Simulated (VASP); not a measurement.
A run of VASP 6.6.1 is set up as follows.

Contents of INCAR:

```
SYSTEM = MgZrH5
PREC = Accurate
ENCUT = 600
EDIFF = 1E-6
ISMEAR = 0
SIGMA = 0.1
LREAL = .FALSE.
LASPH = .TRUE.
NELM = 80
ALGO = Normal
ISIF = 3
LWAVE = .FALSE.
LCHARG = .FALSE.
GGA = PE
IBRION = 2
NSW = 100
EDIFFG = -0.01
```

File KPOINTS:

```
regular mesh
0
G
  10 10 8
  0 0 0
```

Contents of POSCAR:

```
MgZrH5
1.0
    3.5170606617      0.0000000000      0.0000000000
    0.0000000000      3.5170606617      0.0000000000
    0.0000000000      0.0000000000      4.4046411257
Mg Zr H
1 1 5
Direct
    0.5000000000      0.5000000000      0.0000000000
    0.0000000000      0.0000000000      0.5000000000
    0.0000000000      0.5000000000      0.2647079680
    0.0000000000      0.5000000000      0.7352920320
    0.5000000000      0.0000000000      0.2647079680
    0.5000000000      0.0000000000      0.7352920320
    0.0000000000      0.0000000000      0.0000000000
```

Potentials or basis: VASP PAW PBE potentials, release 64 (Mg, Zr_sv, H).

Launch:

```console
$ cat potpaw_PBE.64/Mg/POTCAR potpaw_PBE.64/Zr_sv/POTCAR potpaw_PBE.64/H/POTCAR > POTCAR
$ mpirun -np 1 vasp_std > vasp.out
```

Estimate the band gap on the k mesh.

zero (an odd number of electrons rules out a gap without spin polarisation).

What does it give for the relaxed volume?

7.77 Å³/atom.

Estimate the space group after relaxing (to 0.1 Å).

P4/mmm (No. 123).

Stress tensor (GPa, compression positive):
```
-0.10  0.00  0.00
 0.00 -0.10  0.00
 0.00  0.00  0.03
```

Caveat: an odd number of electrons without spin polarisation forces a metal; a magnetic or distorted state may lie lower.

Time and hardware: the PBE cell relaxation behind this (7 atoms in its input) took 4.4 min (wall time) on one MPI rank of Intel Xeon 8259CL. The host was shared, so the time is rough.
